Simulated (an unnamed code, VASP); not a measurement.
## Nb2PdSe5 in VASP and in the unnamed code

```
CELL_PARAMETERS angstrom
-3.62693 2.39637 5.30620
3.62693 -2.39637 5.30620
3.62693 2.39637 -5.30620
ATOMIC_POSITIONS crystal
Nb 0.34935 0.34935 0.00000
Nb 0.65065 0.65065 0.00000
Pd 0.00000 0.50000 0.50000
Se 0.50000 0.23442 0.73442
Se 0.50000 0.76558 0.26558
Se 0.76856 0.26856 0.50000
Se 0.23144 0.73144 0.50000
Se 0.00000 0.00000 0.00000
```

Alike in both runs: functional PBE; k mesh 3 × 3 × 3; occupations gaussian, width 0.15 eV; no spin polarisation.

The unnamed code relaxed the structure, and its values are those at the end. VASP's run is a single point on that final structure, the one shown.

|  | VASP | unnamed code |
| --- | --- | --- |
| version | VASP 6.6.1 | unnamed code |
| potentials or method | VASP PAW PBE potentials, release 64 (Nb_sv, Pd, Se) | scalar-relativistic, plane waves, PAW |
| plane-wave cutoff (eV) | 520 | 420 |
| valence electrons in the cell | 66 | 124 |

```tsv
	VASP	unnamed code	unnamed code less VASP
gap on the k mesh at the Fermi level (eV)	none	none	-
pressure (GPa)	0.3	0.4	+0.02
rms of the force components (eV/Å)	0.014	0.015	+0.0014
```

A gap of «none» marks a metal or a gap that the smearing closes. VASP's potentials hold 66 valence electrons a cell and the unnamed code's 124, so a difference there can come from the potentials and not from the codes.

The k mesh is coarse, so the values compare programs but aren't converged.

How long it took:

- unnamed code: 117 s of wall time on 1 thread of an Intel Xeon Platinum 8375C (Ice Lake), started by `dft run input.yaml --threads 1 --pin off --max-ram 2560MiB --backend cpu --events-out ev --progress --plain --runs-dir out`.

Each run was timed once on a shared host, so it is rough. The unnamed code's time covers its whole relaxation, of 14 steps. The unnamed code was a development build.
